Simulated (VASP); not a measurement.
## GaN: single point with RPBE

The system is GaN.

```
Ga N
1.0
     0.00000    2.29239    2.29239
     2.29239    0.00000    2.29239
     2.29239    2.29239    0.00000
Ga N
1 1
Direct
  0.00000 0.00000 0.00000
  0.25000 0.25000 0.25000
```

| Property | Result |
| --- | --- |
| Program | VASP 6.6.1 |
| Task | single point |
| Functional | RPBE |
| Potentials or basis | VASP PAW PBE potentials, release 64 (Ga_d, N) |
| Cutoff | 600 eV |
| k mesh | 10 × 10 × 10 |
| Occupations | gaussian, width 0.02 eV |
| Spin | no spin polarisation |
| Dipole correction | no |
| Further INCAR settings | ALGO = Normal; EDIFF = 1e-06; NBANDS = 16 |

The pressure is -0.2 GPa. The band gap on the k mesh is 1.45 eV.

Levels at points of the mesh, in eV from the valence-band top:
```csv
k point,band 6,band 7,band 8,band 9,band 10,band 11,band 12,band 13
"(0.00, 0.00, 0.00)",-13.15,0.00,0.00,0.00,1.45,10.05,10.05,10.05
"(0.50, 0.00, 0.00)",-11.92,-6.67,-0.90,-0.90,4.37,8.56,10.16,10.16
"(0.50, 0.50, 0.00)",-11.50,-5.88,-2.52,-2.52,3.40,6.44,11.50,13.53
```

Run time: 14 s on 1 thread of Intel(R) Xeon(R) Processor (Emerald Rapids), on a shared host, peak memory 0.17 GiB.

Caveat: the PAW data sets were made with another functional, which shifts forces and pressure a little.
